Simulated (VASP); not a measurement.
Crystal: Mg.

```
Mg
1.0
     3.20930    0.00000    0.00000
    -1.60465    2.77934    0.00000
     0.00000    0.00000    5.21030
Mg
2
Direct
  0.33333 0.66667 0.25000
  0.66667 0.33333 0.75000
```

| Property | Result |
| --- | --- |
| Program | VASP 6.6.1 |
| Task | relaxation of cell and atoms |
| Functional | PBE |
| Dispersion | D3(BJ) |
| Potentials or basis | VASP PAW PBE potentials, release 64 (Mg) |
| Cutoff | 600 eV |
| k mesh | 11 × 11 × 6 |
| Occupations | fermi-dirac, width 0.15 eV |
| Spin | no spin polarisation |

At the start: pressure -2.4 GPa; volume 23.24 Å³/atom.

Where does the relaxation end?

Over 3 steps the energy falls by 12.6 meV/atom and the volume is 21.69 Å³/atom (-6.6 %); space group P6_3/mmc (No. 194, to 0.1 Å) before and after.

Step by step:
| step | energy change (eV) | largest force (eV/Å) | pressure (GPa) | volume (Å³) |
| --- | --- | --- | --- | --- |
| 1 | 0.0000 | 0.0000 | -2.44 | 46.47 |
| 2 | -0.0235 | 0.0000 | -0.69 | 44.13 |
| 3 | -0.0253 | 0.0000 | -0.03 | 43.39 |

Final structure:
```cif
data_structure
_symmetry_space_group_name_H-M 'P 1'
_symmetry_Int_Tables_number 1
_cell_length_a 3.1367
_cell_length_b 3.1367
_cell_length_c 5.0919
_cell_angle_alpha 90.000
_cell_angle_beta 90.000
_cell_angle_gamma 120.000
_cell_volume 43.39
loop_
_atom_site_label
_atom_site_type_symbol
_atom_site_fract_x
_atom_site_fract_y
_atom_site_fract_z
_atom_site_occupancy
Mg1 Mg 0.33333 0.66667 0.25000 1
Mg2 Mg 0.66667 0.33333 0.75000 1
```

The PBE+D3(BJ) cell relaxation behind this (2 atoms in its input) took 50 s on one MPI rank of Intel Xeon 8481C. The command was `mpirun -np 1 vasp_std > vasp.out`. The host was shared with other jobs, which can slow a run.
